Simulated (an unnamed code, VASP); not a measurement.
This is a calculation of Bi2TeSe2 for VASP 6.6.1.

Contents of INCAR:

```
PREC = Accurate
ENCUT = 520
EDIFF = 1E-6
ISMEAR = -1
SIGMA = 0.05
LREAL = False
LASPH = True
NELM = 60
ALGO = Normal
ISIF = 2
LWAVE = False
LCHARG = False
GGA = PS
NBANDS = 32
```

KPOINTS

```
Automatic mesh
0
Gamma
  7 7 7
```

Contents of POSCAR:

```
Bi2TeSe2
1.0
    2.0774626643      1.1994236285      9.6471479240
   -2.0774626643      1.1994236285      9.6471479240
    0.0000000000     -2.3988472569      9.6471479240
Bi Te Se
2 1 2
Direct
    0.6019400000      0.6019400000      0.6019400000
    0.3980600000      0.3980600000      0.3980600000
    0.0000000000      0.0000000000      0.0000000000
    0.7884000000      0.7884000000      0.7884000000
    0.2116000000      0.2116000000      0.2116000000
```

Potentials or basis: VASP PAW PBE potentials, release 64 (Bi_d, Te, Se).

Command:

```console
$ cat potpaw_PBE.64/Bi_d/POTCAR potpaw_PBE.64/Te/POTCAR potpaw_PBE.64/Se/POTCAR > POTCAR
$ mpirun -np 1 vasp_std > vasp.out
```

Q: Translate it to the unnamed code. Potentials there: all-electron LAPW, scalar-relativistic.

A: As run (the cutoff follows the program's own potentials):

input.yaml

```yaml
crystal:
  lattice:
    - [2.0774626643, 1.1994236285, 9.647147924]
    - [-2.0774626643, 1.1994236285, 9.647147924]
    - [0.0, -2.3988472569, 9.647147924]
  atoms:
    - { symbol: Bi, position: [0.60194, 0.60194, 0.60194] }
    - { symbol: Bi, position: [0.39806, 0.39806, 0.39806] }
    - { symbol: Te, position: [0.0, 0.0, 0.0] }
    - { symbol: Se, position: [0.7884, 0.7884, 0.7884] }
    - { symbol: Se, position: [0.2116, 0.2116, 0.2116] }
kpoints:
  mp_grid: { grid: [7, 7, 7] }
scf:
  occupations: { method: fermi_dirac, width: 0.05 }
hamiltonian:
  xc: pbesol
  pseudopotentials: { kind: all_electron, lapw: { basis_error: 0.001 } }
output:
  forces: true
  stress: true
  eigenvalues: true
```

Potentials or basis: all-electron LAPW, scalar-relativistic.

Command:

```sh
$ dft run input.yaml --threads 4 --pin off --max-ram 12288MiB --backend cpu --events-out ev --progress --plain --runs-dir out
```

Both were run:

|  | VASP | unnamed code | unnamed code less VASP |
| --- | --- | --- | --- |
| gap on the k mesh at the Fermi level (eV) | 0.42 | 0.41 | -0.003 |
| least direct gap on the mesh (eV) | 0.42 | 0.41 | -0.003 |
| pressure (GPa) | 3.3 | 3.3 | -0.02 |
| traceless stress, the component that is largest in VASP (GPa) | 0.24 | 0.23 | -0.004 |
| rms of the force components (eV/Å) | 0.684 | 0.687 | +0.0025 |

VASP's potentials were made for PBE, not for PBEsol. Atom by atom the forces differ by 0.005 eV/Å (rms over components). The unnamed code ran all-electron here, and VASP with PAW potentials.

Neither program's run includes spin-orbit coupling.

Run times:

- unnamed code: 14 s of wall time on 4 threads of an Intel Xeon 6975P-C (Granite Rapids), started by `dft run input.yaml --threads 4 --pin off --max-ram 12288MiB --backend cpu --events-out ev --progress --plain --runs-dir out`.

Each time is that of a single run on a shared host, so it is rough. A time includes anything else that the run computed. The unnamed code was a development build.
